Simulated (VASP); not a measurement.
# TiFeC4N4 (P4/mmm) in VASP: single point with PBE

Aim: the single point of TiFeC4N4 with PBE.

All numbers are computed with VASP 6.6.1; they aren't measurements. Logs are shortened: lines on timing, memory, paths and dates and some standing lists are left out, and cuts for length are marked.

## 1. The cell of the first run

It takes space group P4/mmm (No. 123, tetragonal). Conventional cell: a = 7.266 Å, b = 7.266 Å, c = 3.523 Å, α = 90.00°, β = 90.00°, γ = 90.00°. Within 2.6 Å of Ti (site symmetry 4/mmm) lie 4 C at 1.94 Å. Within 2.7 Å of Fe (site symmetry 4/mmm) lie 4 N at 2.03 Å. C (site symmetry m2m) has 1 N at 1.17 Å within 1.6 Å. Within 1.6 Å of N (site symmetry m2m) lie 1 C at 1.17 Å.

## 2. Single point, PBE, collinear spin, ferromagnetic start

INCAR

```
PREC     = Accurate       # precision mode
ENCUT    = 600            # plane-wave cutoff, eV
EDIFF    = 1E-6           # SCF threshold, eV
ISMEAR   = 0              # smearing method
SIGMA    = 0.1            # smearing width, eV
LREAL    = False          # projectors in reciprocal space
LASPH    = True           # aspherical terms in the spheres
NELM     = 200            # most SCF steps
ALGO     = Normal         # electronic algorithm
ISIF     = 2              # what is computed and relaxed
LWAVE    = False          # write WAVECAR
LCHARG   = True           # write CHGCAR
ISPIN    = 2              # spin polarisation
MAGMOM   = -1 -4 0 0 0 0 0 0 0 0 # initial moments
LORBIT   = 11             # projections on sites
LMAXMIX  = 4              # l up to which the mixer works
GGA      = PE             # functional
LELF     = True           # ELF
LVHAR    = True         
NBANDS   = 43             # bands
GGA_COMPAT= False
```

KPOINTS

```
Automatic mesh
0
Gamma
  4 4 6
```

POSCAR

```
TiFeC4N4
1.0
    7.2662292800      0.0000000000      0.0000000000
    0.0000000000      7.2662292800      0.0000000000
    0.0000000000      0.0000000000      3.5234440200
Ti Fe C N
1 1 4 4
Direct
    0.0000000000      0.0000000000      0.0000000000
    0.5000000000      0.5000000000      0.0000000000
    0.1885947800      0.8114052200      0.0000000000
    0.8114052200      0.1885947800      0.0000000000
    0.1885947800      0.1885947800      0.0000000000
    0.8114052200      0.8114052200      0.0000000000
    0.3024523200      0.6975476800      0.0000000000
    0.6975476800      0.3024523200      0.0000000000
    0.3024523200      0.3024523200      0.0000000000
    0.6975476800      0.6975476800      0.0000000000
```

Potentials or basis: VASP PAW PBE potentials, release 64 (Ti_sv, Fe, C, N).

Started as:

```sh
$ cat potpaw_PBE.64/Ti_sv/POTCAR potpaw_PBE.64/Fe/POTCAR potpaw_PBE.64/C/POTCAR potpaw_PBE.64/N/POTCAR > POTCAR
$ mpirun -np 1 vasp_std > vasp.out
```

OUTCAR:

```text
PREC = Accurate
   ENCUT = 600
   EDIFF = 1E-6
   ISMEAR = 0
   LREAL = False
   LASPH = True
   NELM = 200
   ISIF = 2
   ISPIN = 2
   LORBIT = 11
   GGA = PE

 ion  position               nearest neighbor table
   1  0.000  0.000  0.000-   3 1.94   4 1.94   5 1.94   6 1.94
   2  0.500  0.500  0.000-   7 2.03   8 2.03   9 2.03  10 2.03
   3  0.189  0.811  0.000-   7 1.17   1 1.94
   4  0.811  0.189  0.000-   8 1.17   1 1.94
   5  0.189  0.189  0.000-   9 1.17   1 1.94
   6  0.811  0.811  0.000-  10 1.17   1 1.94
   7  0.302  0.698  0.000-   3 1.17   2 2.03
   8  0.698  0.302  0.000-   4 1.17   2 2.03
   9  0.302  0.302  0.000-   5 1.17   2 2.03
  10  0.698  0.698  0.000-   6 1.17   2 2.03

  LATTYP: Found a simple tetragonal cell.
 ALAT       =     7.2662292800
 C/A-ratio  =     0.4849068044

  Lattice vectors:

 A1 = (   7.2662292800,   0.0000000000,   0.0000000000)
 A2 = (   0.0000000000,   7.2662292800,   0.0000000000)
 A3 = (   0.0000000000,   0.0000000000,   3.5234440200)

Analysis of symmetry for initial positions (statically):
=====================================================================
 Subroutine PRICEL returns:
 Original cell was already a primitive cell.

 Routine SETGRP: Setting up the symmetry group for a
 simple tetragonal supercell.

 Subroutine GETGRP returns: Found 16 space group operations
 (whereof 16 operations were pure point group operations)
 out of a pool of 16 trial point group operations.

The static configuration has the point symmetry D_4h.

Analysis of symmetry for dynamics (positions and initial velocities):
=====================================================================
 Subroutine PRICEL returns:
 Original cell was already a primitive cell.

 Routine SETGRP: Setting up the symmetry group for a
 simple tetragonal supercell.

 Subroutine GETGRP returns: Found 16 space group operations
 (whereof 16 operations were pure point group operations)
 out of a pool of 16 trial point group operations.

The dynamic configuration has the point symmetry D_4h.

Analysis of structural, dynamic, and magnetic symmetry:
=====================================================================
 Subroutine PRICEL returns:
 Original cell was already a primitive cell.

 Routine SETGRP: Setting up the symmetry group for a
 simple tetragonal supercell.

 Subroutine GETGRP returns: Found 16 space group operations
 (whereof 16 operations were pure point group operations)
 out of a pool of 16 trial point group operations.

The overall configuration has the point symmetry D_4h.

 Subroutine INISYM returns: Found 16 space group operations
 (whereof 16 operations are pure point group operations),
 and found     1 'primitive' translations

----------------------------------------------------------------------------------------

                                     Primitive cell

  volume of cell :     186.0311

  direct lattice vectors                    reciprocal lattice vectors
     7.266229280  0.000000000  0.000000000     0.137622963  0.000000000  0.000000000
     0.000000000  7.266229280  0.000000000     0.000000000  0.137622963  0.000000000
     0.000000000  0.000000000  3.523444020     0.000000000  0.000000000  0.283813222

  length of vectors
     7.266229280  7.266229280  3.523444020     0.137622963  0.137622963  0.283813222

  position of ions in fractional coordinates (direct lattice)
     0.000000000  0.000000000  0.000000000
     0.500000000  0.500000000  0.000000000
     0.188594780  0.811405220  0.000000000
     0.811405220  0.188594780  0.000000000
     0.188594780  0.188594780  0.000000000
     0.811405220  0.811405220  0.000000000
     0.302452320  0.697547680  0.000000000
     0.697547680  0.302452320  0.000000000
     0.302452320  0.302452320  0.000000000
     0.697547680  0.697547680  0.000000000

  ion indices of the primitive-cell ions
   primitive index   ion index
                 1           1
                 2           2
                 3           3
                 4           4
                 5           5
                 6           6
                 7           7
                 8           8
                 9           9
                10          10

----------------------------------------------------------------------------------------

 KPOINTS: Automatic mesh

Automatic generation of k-mesh.
 Grid dimensions read from file:
 generate k-points for:    4    4    6

 Generating k-lattice:

  Cartesian coordinates                     Fractional coordinates (reciprocal lattice)
     0.034405741  0.000000000  0.000000000     0.250000000  0.000000000  0.000000000
     0.000000000  0.034405741  0.000000000     0.000000000  0.250000000  0.000000000
     0.000000000  0.000000000  0.047302204     0.000000000  0.000000000  0.166666667

  Length of vectors
     0.034405741  0.034405741  0.047302204

  Shift w.r.t. Gamma in fractional coordinates (k-lattice)
     0.000000000  0.000000000  0.000000000

 Subroutine IBZKPT returns following result:
 ===========================================

 Found     24 irreducible k-points:

 Following reciprocal coordinates:
            Coordinates               Weight
  0.000000  0.000000  0.000000      1.000000
  0.250000  0.000000  0.000000      4.000000
  0.500000  0.000000  0.000000      2.000000
  0.250000  0.250000  0.000000      4.000000
  0.500000  0.250000  0.000000      4.000000
  0.500000  0.500000  0.000000      1.000000
[... 16 lines left out ...]
  0.500000  0.250000  0.500000      4.000000
  0.500000  0.500000  0.500000      1.000000
   k-points           NKPTS =     24   k-points in BZ     NKDIM =     24   number of bands    NBANDS=     43
   number of dos      NEDOS =    301   number of ions     NIONS =     10
   total plane-waves  NPLWV = 100800
   dimension x,y,z NGX =    60 NGY =   60 NGZ =   28
   dimension x,y,z NGXF=   120 NGYF=  120 NGZF=   56
   ions per type =               1   1   4   4
   NGX,Y,Z   is equivalent  to a cutoff of  13.73, 13.73, 13.21 a.u.
   NGXF,Y,Z  is equivalent  to a cutoff of  27.46, 27.46, 26.42 a.u.
 SYSTEM =  unknown system
   PREC   = accura    normal or accurate (medium, high low for compatibility)
   ISTART =      0    job   : 0-new  1-cont  2-samecut
   ICHARG =      2    charge: 1-file 2-atom 10-const
   ISPIN  =      2    spin polarized calculation?
   LNONCOLLINEAR =      F non collinear calculations
   LSORBIT =      F    spin-orbit coupling
   LASPH  =      T    aspherical Exc in radial PAW
   ENCUT  =  600.0 eV  44.10 Ry    6.64 a.u.  14.51 14.51  7.04*2*pi/ulx,y,z
   NELM   =    200;   NELMIN=  2; NELMDL= -5     # of ELM steps
   EDIFF  = 0.1E-05   stopping-criterion for ELM
   LREAL  =      F    real-space projection
[... 7 lines left out ...]
   TEBEG  =    0.0;   TEEND  =   0.0 temperature during run
   PSTRESS=    0.0 pullay stress
   NELECT =      56.0000    total number of electrons
   NUPDOWN=      -1.0000    fix difference up-down
   EMIN   =  10.00;   EMAX   =-10.00  energy-range for DOS
   EFERMI =   0.00;   METHOD = LEGACY
   ISMEAR =     0;   SIGMA  =   0.10  broadening in eV -4-tet -1-fermi 0-gaus
   EFERMI_NEDOS =   21; number of points for ismear=-14 and -15
   IALGO  =     38    algorithm
   IMIX   =      4    mixing-type and parameters
     AMIX     =   0.40;   BMIX     =  1.00
     AMIX_MAG =   1.60;   BMIX_MAG =  1.00
  volume/ion in A,a.u.               =      18.60       125.54
  Fermi-wavevector in a.u.,A,eV,Ry     =   1.097174  2.073359 16.378579  1.203792
  Thomas-Fermi vector in A             =   2.233530
   LORBIT       =     11    0 simple, 1 ext, 2 COOP (PROOUT), +10 PAW based schemes
   GGA     = PE    functional components
   LHFCALC =     F    Hartree Fock is set to
   AEXX    =    0.0000 exact exchange contribution
   IVDW    =     0    specifies the selected vdW correction
   LEPSILON=     F    determine dielectric tensor
   LRPA    =     F    only Hartree local field effects (RPA)
 spin polarized calculation
 Gauss-broadening in eV      SIGMA  =   0.10
  energy-cutoff  :      600.00
  volume of cell :      186.03
 maximum number of plane-waves:      6270
 NGX is ok and might be reduce to    60

 number of electron      56.0000005 magnetization       0.0074768

 number of electron      56.0000005 magnetization      -0.0118866

 Free energy of the ion-electron system (eV)
  ---------------------------------------------------
  ext. energy  EPLUGINS =         0.00000000
  ---------------------------------------------------
  free energy    TOTEN  =       -80.19990957 eV

  energy without entropy =      -80.16753488  energy(sigma->0) =      -80.18372222

 E-fermi :  -0.1576     XC(G=0):  -7.6235

 val. band max:       -0.1612783079   @ k =   0.5000   0.0000   0.1667
 cond. band min:      -0.1511569191   @ k =   0.5000   0.0000   0.0000
 fundamental gap:      0.0101213889
 Fermi energy:        -0.1575818678

 spin component 1

 k-point     1 :       0.0000    0.0000    0.0000
  band No.  band energies     occupation
      1     -57.2200      1.00000
      2     -33.5684      1.00000
      3     -33.5684      1.00000
      4     -33.4926      1.00000
      5     -18.2928      1.00000
      6     -18.1377      1.00000
[... 32 lines left out ...]
     39       5.3051      0.00000
[... 988 lines left out ...]
     39       5.2283      0.00000
     40       5.6939      0.00000
 Fermi energy:        -0.1575818678

 spin component 2

 k-point     1 :       0.0000    0.0000    0.0000
  band No.  band energies     occupation
      1     -57.1050      1.00000
      2     -33.4567      1.00000
      3     -33.4567      1.00000
      4     -33.3663      1.00000
      5     -18.2860      1.00000
      6     -18.1314      1.00000
[... 32 lines left out ...]
     39       5.3384      0.00000
[... 988 lines left out ...]
     39       5.2952      0.00000
     40       5.6882      0.00000
 [bands above 40 left out]

------------------------ aborting loop because EDIFF is reached ----------------------------------------

  FORCE on cell =-STRESS in cart. coord.  units (eV):
  Direction    XX          YY          ZZ          XY          YZ          ZX
  --------------------------------------------------------------------------------------
  -------------------------------------------------------------------------------------
  Total        7.0558435      7.0558435     -1.9686822      0.0000000      0.0000000      0.0000000
  in kB       60.7678614     60.7678614    -16.9551103      0.0000000      0.0000000      0.0000000
  external PRESSURE =      34.8602042 kB  Pullay stress =       0.0000000 kB

 VOLUME and BASIS-vectors are now :
 -----------------------------------------------------------------------------
  energy-cutoff  :      600.00
  volume of cell :      186.03
      direct lattice vectors                 reciprocal lattice vectors
     7.266229280  0.000000000  0.000000000     0.137622963  0.000000000  0.000000000
     0.000000000  7.266229280  0.000000000     0.000000000  0.137622963  0.000000000
     0.000000000  0.000000000  3.523444020     0.000000000  0.000000000  0.283813222

 POSITION                                       TOTAL-FORCE (eV/Angst)
 -----------------------------------------------------------------------------------
      0.00000      0.00000      0.00000         0.000000      0.000000      0.000000
      3.63311      3.63311      0.00000         0.000000      0.000000      0.000000
      1.37037      5.89586      0.00000         1.718201     -1.718201     -0.000000
      5.89586      1.37037      0.00000        -1.718201      1.718201      0.000000
      1.37037      1.37037      0.00000         1.718201      1.718201      0.000000
      5.89586      5.89586      0.00000        -1.718201     -1.718201      0.000000
      2.19769      5.06854      0.00000         2.175665     -2.175665     -0.000000
      5.06854      2.19769      0.00000        -2.175665      2.175665      0.000000
      2.19769      2.19769      0.00000         2.175665      2.175665      0.000000
      5.06854      5.06854      0.00000        -2.175665     -2.175665      0.000000
 -----------------------------------------------------------------------------------
    total drift:                               -0.000000     -0.000000      0.000000

  FREE ENERGIE OF THE ION-ELECTRON SYSTEM (eV)
  ---------------------------------------------------
  free  energy   TOTEN  =       -80.1999095717 eV

  energy  without entropy=      -80.1675348769  energy(sigma->0) =      -80.18372222

 total charge

# of ion       s       p       d       tot
------------------------------------------
    1        2.260   6.342   1.943  10.544
    2        0.317   0.384   6.185   6.886
    3        0.978   1.678   0.000   2.657
    4        0.978   1.678   0.000   2.657
    5        0.978   1.678   0.000   2.657
    6        0.978   1.678   0.000   2.657
    7        1.300   2.543   0.000   3.844
    8        1.300   2.543   0.000   3.844
    9        1.300   2.543   0.000   3.844
   10        1.300   2.543   0.000   3.844
--------------------------------------------------
tot         11.691  23.613   8.128  43.432

 magnetization (x)

# of ion       s       p       d       tot
------------------------------------------
    1       -0.001   0.003   0.116   0.117
    2        0.004   0.001  -0.253  -0.248
    3       -0.001  -0.000   0.000  -0.001
    4       -0.001  -0.000   0.000  -0.001
    5       -0.001  -0.000   0.000  -0.001
    6       -0.001  -0.000   0.000  -0.001
    7        0.001   0.010   0.000   0.010
    8        0.001   0.010   0.000   0.010
    9        0.001   0.010   0.000   0.010
   10        0.001   0.010   0.000   0.010
--------------------------------------------------
tot          0.003   0.041  -0.137  -0.093
```

It took 21 min on 1 thread of Intel Xeon Platinum 8259CL at 2.50GHz (Skylake/Cascade Lake), shared host; peak memory 0.65 GiB.

Results:

| Property | Result |
| --- | --- |
| Free energy | -80.1999 eV |
| Pressure | 3.5 GPa |
| Largest force | 3.077 eV/Å |
| Band gap on the k mesh | zero (filled and empty bands overlap) |
| Net moment | -0.01 μB per cell |
| Site moments | Ti +0.12; Fe -0.25; C -0.00; N +0.01 μB |
| Valence electrons inside the program's atomic spheres | Ti 10.54; Fe 6.89; C 2.66; N 3.84 |

Forces on the atoms (eV/Å):
```
Ti   0.000  0.000  0.000
Fe   0.000  0.000  0.000
C    1.718 -1.718  0.000
C   -1.718  1.718  0.000
C    1.718  1.718  0.000
C   -1.718 -1.718  0.000
N    2.176 -2.176  0.000
N   -2.176  2.176  0.000
N    2.176  2.176  0.000
N   -2.176 -2.176  0.000
```

Stress tensor (GPa, compression positive):
```
 6.08  0.00  0.00
 0.00  6.08  0.00
 0.00  0.00 -1.70
```

Caveat: the stress differs along the axes, from -2 to 6 GPa; forces of over 1 eV/Å act on the atoms, so gaps and moduli don't describe the material at rest.
